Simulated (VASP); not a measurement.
# BN in VASP: a series of runs

The runs below take BN through single point, with PBE+D3(BJ).

All numbers are computed with VASP 6.6.1; they aren't measurements. Logs are shortened: lines on timing, memory, paths and dates and some standing lists are left out, and cuts for length are marked.

## Step 1: The cell of the first run

The cell holds a slab with vacuum, 4 atoms: a = 2.508 Å, b = 2.508 Å, c = 17.500 Å, α = 90.00°, β = 90.00°, γ = 120.00°.

## Step 2: Single point, PBE+D3(BJ) (layers slid over each other)

INCAR reads:

```
PREC = Accurate ; ENCUT = 520
EDIFF = 1E-6 ; ISMEAR = 0
SIGMA = 0.05 ; LREAL = F
LASPH = T ; NELM = 120
ALGO = Normal ; ISIF = 2
LWAVE = F ; LCHARG = F
LDIPOL = T ; IDIPOL = 3
DIPOL = 0.5 0.5 0.377 ; GGA = PE
IVDW = 12 ; NBANDS = 16
GGA_COMPAT = F ; NELMDL = -8
```

KPOINTS reads:

```
Automatic mesh
0
Gamma
  12 12 1
```

POSCAR reads:

```
BN
1.0
    2.5081782805      0.0000000000      0.0000000000
   -1.2540891402      2.1721461081      0.0000000000
    0.0000000000      0.0000000000     17.5000000000
B N
2 2
Direct
    0.3333333333      0.6666666667      0.2571428571
    1.1666666667     -0.1666666667      0.4960000000
    0.6666666667      0.3333333333      0.2571428571
    0.8333333333      0.1666666667      0.4960000000
```

Potentials or basis: VASP PAW PBE potentials, release 64 (B, N).

Run with:

```bash
cat potpaw_PBE.64/B/POTCAR potpaw_PBE.64/N/POTCAR > POTCAR
mpirun -np 1 vasp_std > vasp.out
```

OUTCAR:

```text
PREC = Accurate
   ENCUT = 520
   EDIFF = 1E-6
   ISMEAR = 0
   LREAL = F
   LASPH = T
   NELM = 120
   ISIF = 2
   GGA = PE
   IVDW = 12
   NELMDL = -8
 IVDW          = 12

 ion  position               nearest neighbor table
   1  0.333  0.667  0.257-   3 1.45   3 1.45   3 1.45
   2  0.167  0.833  0.496-   4 1.45   4 1.45   4 1.45
   3  0.667  0.333  0.257-   1 1.45   1 1.45   1 1.45
   4  0.833  0.167  0.496-   2 1.45   2 1.45   2 1.45

  LATTYP: Found a hexagonal cell.
 ALAT       =     2.5081782805
 C/A-ratio  =     6.9771754807

  Lattice vectors:

 A1 = (   2.5081782805,   0.0000000000,   0.0000000000)
 A2 = (  -1.2540891402,   2.1721461081,   0.0000000000)
 A3 = (   0.0000000000,   0.0000000000,  17.5000000000)

Analysis of symmetry for initial positions (statically):
=====================================================================
 Subroutine PRICEL returns:
 Original cell was already a primitive cell.

 Routine SETGRP: Setting up the symmetry group for a
 hexagonal supercell.

 Subroutine GETGRP returns: Found  4 space group operations
 (whereof  2 operations were pure point group operations)
 out of a pool of 24 trial point group operations.

The static configuration has the point symmetry C_1h.
 The point group associated with its full space group is C_2h.

Analysis of symmetry for dynamics (positions and initial velocities):
=====================================================================
 Subroutine PRICEL returns:
 Original cell was already a primitive cell.

 Routine SETGRP: Setting up the symmetry group for a
 hexagonal supercell.

 Subroutine GETGRP returns: Found  4 space group operations
 (whereof  2 operations were pure point group operations)
 out of a pool of 24 trial point group operations.

The dynamic configuration has the point symmetry C_1h.
 The point group associated with its full space group is C_2h.

 Subroutine INISYM returns: Found  4 space group operations
 (whereof  2 operations are pure point group operations),
 and found     1 'primitive' translations

----------------------------------------------------------------------------------------

                                     Primitive cell

  volume of cell :      95.3423

  direct lattice vectors                    reciprocal lattice vectors
     2.508178281  0.000000000  0.000000000     0.398695742  0.230187094  0.000000000
    -1.254089140  2.172146108  0.000000000     0.000000000  0.460374188  0.000000000
     0.000000000  0.000000000 17.500000000     0.000000000  0.000000000  0.057142857

  length of vectors
     2.508178281  2.508178280 17.500000000     0.460374188  0.460374188  0.057142857

  position of ions in fractional coordinates (direct lattice)
     0.333333333  0.666666667  0.257142857
     0.166666667  0.833333333  0.496000000
     0.666666667  0.333333333  0.257142857
     0.833333333  0.166666667  0.496000000

  ion indices of the primitive-cell ions
   primitive index   ion index
                 1           1
                 2           2
                 3           3
                 4           4

----------------------------------------------------------------------------------------

 KPOINTS: Automatic mesh

Automatic generation of k-mesh.
 Grid dimensions read from file:
 generate k-points for:   12   12    1

 Generating k-lattice:

  Cartesian coordinates                     Fractional coordinates (reciprocal lattice)
     0.033224645  0.019182258  0.000000000     0.083333333 -0.000000000  0.000000000
     0.000000000  0.038364516  0.000000000     0.000000000  0.083333333  0.000000000
     0.000000000  0.000000000  0.057142857     0.000000000  0.000000000  1.000000000

  Length of vectors
     0.038364516  0.038364516  0.057142857

  Shift w.r.t. Gamma in fractional coordinates (k-lattice)
     0.000000000  0.000000000  0.000000000

 Subroutine IBZKPT returns following result:
 ===========================================

 Found     43 irreducible k-points:

 Following reciprocal coordinates:
            Coordinates               Weight
  0.000000  0.000000  0.000000      1.000000
  0.083333  0.000000  0.000000      4.000000
 -0.083333  0.083333  0.000000      2.000000
  0.166667  0.000000  0.000000      4.000000
 -0.166667  0.166667  0.000000      2.000000
  0.250000  0.000000  0.000000      4.000000
[... 16 lines left out ...]
 -0.083333  0.416667  0.000000      4.000000
 -0.416667  0.333333  0.000000      4.000000
 [... further k-points ...]
   k-points           NKPTS =     43   k-points in BZ     NKDIM =     43   number of bands    NBANDS=     16
   number of dos      NEDOS =    301   number of ions     NIONS =      4
   total plane-waves  NPLWV =  56000
   dimension x,y,z NGX =    20 NGY =   20 NGZ =  140
   dimension x,y,z NGXF=    40 NGYF=   40 NGZF=  280
   ions per type =               2   2
   NGX,Y,Z   is equivalent  to a cutoff of  13.26, 13.26, 13.30 a.u.
   NGXF,Y,Z  is equivalent  to a cutoff of  26.51, 26.51, 26.60 a.u.
 SYSTEM =  unknown system
   PREC   = accura    normal or accurate (medium, high low for compatibility)
   ISTART =      0    job   : 0-new  1-cont  2-samecut
   ICHARG =      2    charge: 1-file 2-atom 10-const
   ISPIN  =      1    spin polarized calculation?
   LNONCOLLINEAR =      F non collinear calculations
   LSORBIT =      F    spin-orbit coupling
   LASPH  =      T    aspherical Exc in radial PAW
   ENCUT  =  520.0 eV  38.22 Ry    6.18 a.u.   4.66  4.66 32.54*2*pi/ulx,y,z
   NELM   =    120;   NELMIN=  2; NELMDL= -8     # of ELM steps
   EDIFF  = 0.1E-05   stopping-criterion for ELM
   LREAL  =      F    real-space projection
   EDIFFG = 0.1E-04   stopping-criterion for IOM
   NSW    =      0    number of steps for IOM
   IBRION =     -1    ionic relax: 0-MD 1-quasi-New 2-CG
   NFREE  =      0    steps in history (QN), initial steepest desc. (CG)
   ISIF   =      2    stress and relaxation
   ISYM   =      2    0-nonsym 1-usesym 2-fastsym
   POTIM  = 0.5000    time-step for ionic-motion
   TEBEG  =    0.0;   TEEND  =   0.0 temperature during run
   PSTRESS=    0.0 pullay stress
   NELECT =      16.0000    total number of electrons
   NUPDOWN=      -1.0000    fix difference up-down
   EMIN   =  10.00;   EMAX   =-10.00  energy-range for DOS
   EFERMI =   0.00;   METHOD = LEGACY
   ISMEAR =     0;   SIGMA  =   0.05  broadening in eV -4-tet -1-fermi 0-gaus
   EFERMI_NEDOS =   21; number of points for ismear=-14 and -15
   IALGO  =     38    algorithm
   IMIX   =      4    mixing-type and parameters
     AMIX     =   0.40;   BMIX     =  1.00
     AMIX_MAG =   1.60;   BMIX_MAG =  1.00
  volume/ion in A,a.u.               =      23.84       160.85
  Fermi-wavevector in a.u.,A,eV,Ry     =   0.902997  1.706417 11.094240  0.815404
  Thomas-Fermi vector in A             =   2.026269
   LORBIT       =      0    0 simple, 1 ext, 2 COOP (PROOUT), +10 PAW based schemes
   GGA     = PE    functional components
   LHFCALC =     F    Hartree Fock is set to
   AEXX    =    0.0000 exact exchange contribution
   IVDW    =    12    specifies the selected vdW correction
   LEPSILON=     F    determine dielectric tensor
   LRPA    =     F    only Hartree local field effects (RPA)
 non-spin polarized calculation
 Gauss-broadening in eV      SIGMA  =   0.05
  energy-cutoff  :      520.00
  volume of cell :       95.34
 maximum number of plane-waves:      2588
   NGX =  9   NGY =  9   NGZ = 65

 dipolmoment           0.000000      0.000000      0.000008 electrons x Angstroem

 number of electron      16.0000000 magnetization

 dipolmoment           0.000000      0.000000     -0.000001 electrons x Angstroem

 Free energy of the ion-electron system (eV)
  ---------------------------------------------------
  ext. energy  EPLUGINS =         0.00000000
  ---------------------------------------------------
  free energy    TOTEN  =       -35.20227025 eV

  energy without entropy =      -35.20227025  energy(sigma->0) =      -35.20227025

 E-fermi :  -2.4285     XC(G=0):  -4.4382

 val. band max:       -2.7096797273   @ k =   0.3333   0.3333   0.0000
 cond. band min:       1.8254316916   @ k =   0.3333   0.3333   0.0000
 fundamental gap:      4.5351114190
 Fermi energy:        -2.4284547494

 k-point     1 :       0.0000    0.0000    0.0000
  band No.  band energies     occupation
      1     -20.3953      2.00000
      2     -20.3754      2.00000
      3      -8.1157      2.00000
      4      -7.8198      2.00000
      5      -4.0909      2.00000
      6      -4.0904      2.00000
[... 8 lines left out ...]
     15       8.3095      0.00000
     16       8.8027      0.00000

 k-point     2 :       0.0833    0.0000    0.0000
  band No.  band energies     occupation
      1     -20.2620      2.00000
      2     -20.2425      2.00000
      3      -7.9351      2.00000
      4      -7.6429      2.00000
      5      -4.6508      2.00000
      6      -4.6461      2.00000
[... 8 lines left out ...]
     15       8.3668      0.00000
     16       8.7220      0.00000

 k-point     3 :      -0.0833    0.0833    0.0000
  band No.  band energies     occupation
      1     -20.2620      2.00000
      2     -20.2425      2.00000
      3      -7.9352      2.00000
      4      -7.6429      2.00000
      5      -4.6494      2.00000
      6      -4.6473      2.00000
[... 8 lines left out ...]
     15       8.3717      0.00000
     16       8.7235      0.00000

 k-point     4 :       0.1667    0.0000    0.0000
  band No.  band energies     occupation
      1     -19.8694      2.00000
      2     -19.8510      2.00000
      3      -7.4015      2.00000
      4      -7.1209      2.00000
      5      -6.0601      2.00000
      6      -6.0506      2.00000
[... 8 lines left out ...]
     15       8.0326      0.00000
     16       8.5600      0.00000

 k-point     5 :      -0.1667    0.1667    0.0000
  band No.  band energies     occupation
      1     -19.8694      2.00000
      2     -19.8511      2.00000
      3      -7.4017      2.00000
      4      -7.1208      2.00000
      5      -6.0571      2.00000
      6      -6.0533      2.00000
[... 8 lines left out ...]
     15       8.0362      0.00000
     16       8.5490      0.00000

 k-point     6 :       0.2500    0.0000    0.0000
  band No.  band energies     occupation
      1     -19.2448      2.00000
      2     -19.2284      2.00000
      3      -7.8434      2.00000
      4      -7.8312      2.00000
      5      -6.5429      2.00000
      6      -6.2838      2.00000
[... 8 lines left out ...]
     15       7.5078      0.00000
     16       8.3338      0.00000
[... 267 lines left out ...]
 k-point    21 :      -0.3333    0.2500    0.0000
  band No.  band energies     occupation
      1     -18.7762      2.00000
      2     -18.7616      2.00000
      3      -8.7615      2.00000
      4      -8.7581      2.00000
      5      -6.3912      2.00000
      6      -6.3874      2.00000
[... 8 lines left out ...]
     15       7.8530      0.00000
     16       8.6830      0.00000

 k-point    22 :       0.3333    0.0833    0.0000
  band No.  band energies     occupation
      1     -17.9714      2.00000
      2     -17.9597      2.00000
      3     -10.3518      2.00000
      4     -10.3362      2.00000
      5      -6.9402      2.00000
      6      -6.9374      2.00000
[... 8 lines left out ...]
     15       8.6708      0.00000
     16       9.2017      0.00000

 k-point    23 :      -0.0833    0.4167    0.0000
  band No.  band energies     occupation
      1     -17.9714      2.00000
      2     -17.9598      2.00000
      3     -10.3516      2.00000
      4     -10.3363      2.00000
      5      -6.9401      2.00000
      6      -6.9375      2.00000
[... 8 lines left out ...]
     15       8.6850      0.00000
     16       9.2007      0.00000

 k-point    24 :      -0.4167    0.3333    0.0000
  band No.  band energies     occupation
      1     -17.9711      2.00000
      2     -17.9601      2.00000
      3     -10.3457      2.00000
      4     -10.3418      2.00000
      5      -6.9410      2.00000
      6      -6.9367      2.00000
[... 8 lines left out ...]
     15       8.6479      0.00000
     16       9.2205      0.00000

 [... further k-points ...]

------------------------ aborting loop because EDIFF is reached ----------------------------------------

 vacuum level on the upper side and lower side of the slab       (xc-potential included)        -0.136        -0.138

 Edisp (eV)   -0.36546

 E8    (eV) :    -0.1110

  FORCE on cell =-STRESS in cart. coord.  units (eV):
  Direction    XX          YY          ZZ          XY          YZ          ZX
  --------------------------------------------------------------------------------------
  -------------------------------------------------------------------------------------
  Total       0.04158     0.04014    -0.22437    -0.00125    -0.00322     0.00557
  in kB       0.69865     0.67447    -3.77037    -0.02094    -0.05406     0.09363
  external pressure =       -0.80 kB  Pullay stress =        0.00 kB

 VOLUME and BASIS-vectors are now :
 -----------------------------------------------------------------------------
  energy-cutoff  :      520.00
  volume of cell :       95.34
      direct lattice vectors                 reciprocal lattice vectors
     2.508178281  0.000000000  0.000000000     0.398695742  0.230187094  0.000000000
    -1.254089140  2.172146108  0.000000000     0.000000000  0.460374188  0.000000000
     0.000000000  0.000000000 17.500000000     0.000000000  0.000000000  0.057142857

 POSITION                                       TOTAL-FORCE (eV/Angst)
 -----------------------------------------------------------------------------------
     -0.00000      1.44810      4.50000         0.000827     -0.000477      0.026737
     -0.62704      1.81012      8.68000        -0.000827      0.000477     -0.026737
      1.25409      0.72405      4.50000        -0.002158      0.001246      0.017017
      1.88113      0.36202      8.68000         0.002158     -0.001246     -0.017017
 -----------------------------------------------------------------------------------
    total drift:                                0.000000      0.000000     -0.000017

  FREE ENERGIE OF THE ION-ELECTRON SYSTEM (eV)
  ---------------------------------------------------
  free  energy   TOTEN  =       -35.5677350705 eV

  energy  without entropy=      -35.5677350705  energy(sigma->0) =      -35.56773507

 vacuum level on the upper side and lower side of the slab         2.978         2.978
```

It took 3.6 min on 1 thread of Intel Xeon (Emerald Rapids), shared host; peak memory 0.25 GiB.

What came out:

```yaml
Free_energy: -35.5677 eV
Largest_force: 0.027 eV/Å
Band_gap_on_the_k_mesh: 4.54 eV
Dispersion_energy_per_atom: -0.091 eV
```

Forces on the atoms (eV/Å):
```
B    0.001  0.000  0.027
B   -0.001  0.000 -0.027
N   -0.002  0.001  0.017
N    0.002 -0.001 -0.017
```

Caveat: the cell differs from its parent crystal (layers slid over each other).

## Step 3: Single point, PBE+D3(BJ) (layers slid over each other)

INCAR reads:

```
SYSTEM = BN
PREC = Accurate
ENCUT = 520
EDIFF = 1E-6
ISMEAR = 0
SIGMA = 0.05
LREAL = .FALSE.
LASPH = .TRUE.
NELM = 120
ALGO = Normal
ISIF = 2
LWAVE = .FALSE.
LCHARG = .TRUE.
LDIPOL = .TRUE.
IDIPOL = 3
DIPOL = 0.5 0.5 0.342
GGA = PE
IVDW = 12
LELF = .TRUE.
LVHAR = .TRUE.
LVACPOTAV = .TRUE.
NBANDS = 16
GGA_COMPAT = .FALSE.
NELMDL = -8
```

KPOINTS reads:

```
regular mesh
0
G
  12 12 1
  0 0 0
```

POSCAR reads:

```
BN
1.0
    2.5081782805      0.0000000000      0.0000000000
   -1.2540891402      2.1721461081      0.0000000000
    0.0000000000      0.0000000000     17.5000000000
B N
2 2
Direct
    0.3333333333      0.6666666667      0.2571428571
    0.5000000000      0.5000000000      0.4274285714
    0.6666666667      0.3333333333      0.2571428571
    0.1666666667      0.8333333333      0.4274285714
```

Potentials or basis: VASP PAW PBE potentials, release 64 (B, N).

Run with:

```bash
cat potpaw_PBE.64/B/POTCAR potpaw_PBE.64/N/POTCAR > POTCAR
mpirun -np 1 vasp_std > vasp.out
```

Run time: 1.7 min. Hardware: 1 thread of Intel Xeon 8481C, shared host; peak memory 0.25 GiB.

The run converged. Its results:

- Free energy: -35.5589 eV
- Largest force: 0.168 eV/Å
- Band gap on the k mesh: 3.72 eV (least direct gap 3.98 eV)
- Dispersion energy per atom: -0.114 eV

Forces on the atoms (eV/Å):
```
B   -0.027  0.016 -0.082
B    0.027 -0.016  0.082
N    0.021 -0.012 -0.166
N   -0.021  0.012  0.166
```

Levels at points of the mesh, in eV from the valence-band top:
```
           k point  band 6  band 7  band 8  band 9  band 10  band 11
(0.00, 0.00, 0.00)   -1.45   -1.44   -1.42    4.80     5.31     6.19
(0.50, 0.00, 0.00)   -4.23   -1.31   -0.83    4.75     4.77     9.46
(0.50, 0.50, 0.00)   -4.18   -1.51   -0.51    3.72     5.69     9.61
```

Caveat: the cell differs from its parent crystal (layers slid over each other).

## Step 4: Single point, PBE+D3(BJ) (layers slid over each other)

INCAR reads:

```
SYSTEM = BN
  PREC = Accurate
  ENCUT = 520
  EDIFF = 1E-6
  ISMEAR = 0
  SIGMA = 0.05
  LREAL = .False.
  LASPH = .True.
  NELM = 120
  ALGO = Normal
  ISIF = 2
  LWAVE = .False.
  LCHARG = .False.
  LDIPOL = .True.
  IDIPOL = 3
  DIPOL = 0.5 0.5 0.394
  GGA = PE
  IVDW = 12
  NBANDS = 16
  GGA_COMPAT = .False.
  NELMDL = -8
```

KPOINTS reads:

```
regular mesh
0
Gamma
  12 12 1
  0 0 0
```

POSCAR reads:

```
BN
1.0
    2.5081782805      0.0000000000      0.0000000000
   -1.2540891402      2.1721461081      0.0000000000
    0.0000000000      0.0000000000     17.5000000000
B N
2 2
Direct
    0.3333333333      0.6666666667      0.2571428571
    1.1666666667     -0.1666666667      0.5302857143
    0.6666666667      0.3333333333      0.2571428571
    0.8333333333      0.1666666667      0.5302857143
```

Run with:

```bash
cat potpaw_PBE.64/B/POTCAR potpaw_PBE.64/N/POTCAR > POTCAR
mpirun -np 1 vasp_std > vasp.out
```

Run time: 1.7 min. Hardware: 1 thread of Intel Xeon 8481C, shared host; peak memory 0.25 GiB.

Results (log left out):

| Quantity | Value |
| --- | --- |
| Free energy | -35.5456 eV |
| Largest force | 0.018 eV/Å |
| Band gap on the k mesh | 4.44 eV (least direct gap 4.62 eV) |
| Dispersion energy per atom | -0.086 eV |

Forces on the atoms (eV/Å):
```
B    0.000  0.000  0.018
B    0.000  0.000 -0.018
N    0.000  0.000  0.011
N    0.000  0.000 -0.011
```

Levels at points of the mesh, in eV from the valence-band top:
| k point | band 4 | band 5 | band 6 | band 7 | band 8 | band 9 | band 10 | band 11 | band 12 | band 13 |
| --- | --- | --- | --- | --- | --- | --- | --- | --- | --- | --- |
| (0.00, 0.00, 0.00) | -5.18 | -1.36 | -1.36 | -1.36 | -1.36 | 4.44 | 5.19 | 5.73 | 7.15 | 8.09 |
| (0.50, 0.00, 0.00) | -8.88 | -4.14 | -4.14 | -0.93 | -0.90 | 4.70 | 4.86 | 9.68 | 9.70 | 12.25 |
| (0.50, 0.50, 0.00) | -8.88 | -4.14 | -4.14 | -0.93 | -0.89 | 4.73 | 4.82 | 9.60 | 9.78 | 12.20 |

Caveat: the cell differs from its parent crystal (layers slid over each other).

(Continued in part 2 of 2.)
